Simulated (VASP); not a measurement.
Crystal: FeO.

```
Fe O
1.0
     1.48782    0.85899    2.46814
    -1.48782    0.85899    2.46814
     0.00000   -1.71798    2.46814
Fe O
1 1
Direct
  0.00000 0.00000 0.00000
  0.50000 0.50000 0.50000
```

Base run:

```yaml
Program: VASP 6.6.1
Functional: LDA
Potentials_or_basis: VASP PAW LDA potentials, release 64 (Fe, O)
Cutoff: 520 eV
k_mesh: 11 × 11 × 11
Occupations: fermi-dirac, width 0.05 eV
Spin: collinear spin, ferromagnetic start
Starting_moments: "[3.0, 0.0] μB"
```

Its results: pressure -6.7 GPa; net moment 3.88 μB per cell; site moments Fe +3.48; O +0.30 μB.

Q: The run is repeated on the same cell with these changes: functional from LDA to PBEsol; potentials or basis from VASP PAW LDA potentials, release 64 (Fe, O) to VASP PAW PBE potentials, release 64 (Fe, O). What comes out?

A: Pressure 2.8 GPa; net moment 4.00 μB per cell; site moments Fe +3.60; O +0.32 μB.

Caveats: a cell with one magnetic atom can't hold antiferromagnetic order, which such compounds often take; the cell stands under tension (at least some runs); the PAW data sets were made with another functional, which shifts forces and pressure a little (at least some runs).

Wall time of the runs with 2 atoms in the input: PBEsol single point, 33 s; LDA single point, 34 s. They ran on one MPI rank of Intel Xeon 6975P-C (Granite Rapids). Launch command: `mpirun -np 1 vasp_std > vasp.out`. The times give a sense of scale, and aren't a controlled comparison. The hosts were shared with other jobs.
